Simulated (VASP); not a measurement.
A run of VASP 6.6.1 is set up as follows.

Contents of POSCAR:

```
SnO2
1.0
    2.9396146541      0.0000000000      0.0000000000
   -1.4698073271      2.5457809678      0.0000000000
    0.0000000000      0.0000000000     28.8864204808
Sn O
1 2
Direct
    0.3333333333      0.6666666667      0.3115650832
    0.6666666667      0.3333333333      0.3539509077
    0.6666666667      0.3333333333      0.2691792587
```

INCAR.step1

```
PREC = Accurate
ENCUT = 1100
ISMEAR = 0
SIGMA = 0.01
LREAL = False
LASPH = True
NELM = 120
LDIPOL = True
IDIPOL = 3
DIPOL = 0.5 0.5 0.312
NBANDS = 20
GGA = PE
ALGO = Normal
EDIFF = 1E-5
LWAVE = True
LCHARG = False
GGA_COMPAT = False
NELMDL = -8
```

Contents of INCAR.step2:

```
PREC = Accurate
ENCUT = 1100
EDIFF = 1E-6
ISMEAR = 0
SIGMA = 0.01
LREAL = False
LASPH = True
NELM = 120
ALGO = Normal
ISIF = 2
LWAVE = False
LCHARG = False
LDIPOL = True
IDIPOL = 3
DIPOL = 0.5 0.5 0.312
METAGGA = R2SCAN
LMIXTAU = True
NBANDS = 20
ISTART = 1
GGA_COMPAT = False
```

The input KPOINTS:

```
regular mesh
0
Gamma
  12 12 1
```

Potentials or basis: VASP PAW PBE potentials, release 64 (Sn_d, O_h).

The run is started by

```bash
$ cat potpaw_PBE.64/Sn_d/POTCAR potpaw_PBE.64/O_h/POTCAR > POTCAR
$ cp INCAR.step1 INCAR
$ mpirun -np 1 vasp_std > vasp.out
$ cp INCAR.step2 INCAR
$ mpirun -np 1 vasp_std > vasp.out
```

Problem. What does it give for the largest force?

Solution. 0.125 eV/Å.

Problem. What does it give for the band gap on the k mesh?

Solution. 1.67 eV (least direct gap 2.30 eV).

Forces on the atoms (eV/Å):
```
Sn   0.000  0.000  0.000
O    0.000  0.000  0.125
O    0.000  0.000 -0.125
```

Caveat: the cell differs from its parent crystal (strain -4.0%); the PAW data sets were made with another functional, which shifts forces and pressure a little; spin-orbit coupling is left out, which moves the levels of the heavy elements.

Timing: the r2SCAN single point behind this (3 atoms in its input) took 36 min of wall time on one MPI rank of Intel Xeon Platinum 8488C (Sapphire Rapids). The host was shared, so the time is rough.
